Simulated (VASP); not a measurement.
Lu3AlN4, 8 atoms in the cell. The structure is cubic, space group Pm-3m (No. 221). The conventional cell has a = 4.666 Å, b = 4.666 Å, c = 4.666 Å, α = 90.00°, β = 90.00°, γ = 90.00°. Lu (site symmetry 4/mmm) has 6 N at 2.33 Å within 3.1 Å. Within 3.1 Å of Al (site symmetry m-3m) lie 6 N at 2.33 Å. N (site symmetry 4/mmm) has 4 Lu at 2.33 Å and 2 Al at 2.33 Å within 3.1 Å. Within 3.1 Å of N (site symmetry m-3m) lie 6 Lu at 2.33 Å. 

- Program: VASP 6.6.1
- Task: single point
- Functional: PBE
- Potentials or basis: VASP PAW PBE potentials, release 64 (Lu, Al, N)
- Cutoff: 600 eV
- k mesh: 3 × 3 × 3
- Occupations: gaussian, width 0.15 eV
- Spin: no spin polarisation
- Dipole correction: no
- Further INCAR settings: ALGO = Normal; EDIFF = 1e-06; NBANDS = 59

Potentials or basis: VASP PAW PBE potentials, release 64 (Lu, Al, N).

Run with:

```console
$ cat potpaw_PBE.64/Lu/POTCAR potpaw_PBE.64/Al/POTCAR potpaw_PBE.64/N/POTCAR > POTCAR
$ mpirun -np 1 vasp_std > vasp.out
```

Hardware: 1 thread of Intel Xeon 8481C, on a shared host.

Task: Estimate the wall time of this run.

Result: Run time: 60 s on 1 thread of Intel Xeon 8481C, with other jobs on the host, peak memory 0.26 GiB. Counts: scf iterations 16, k points 4.
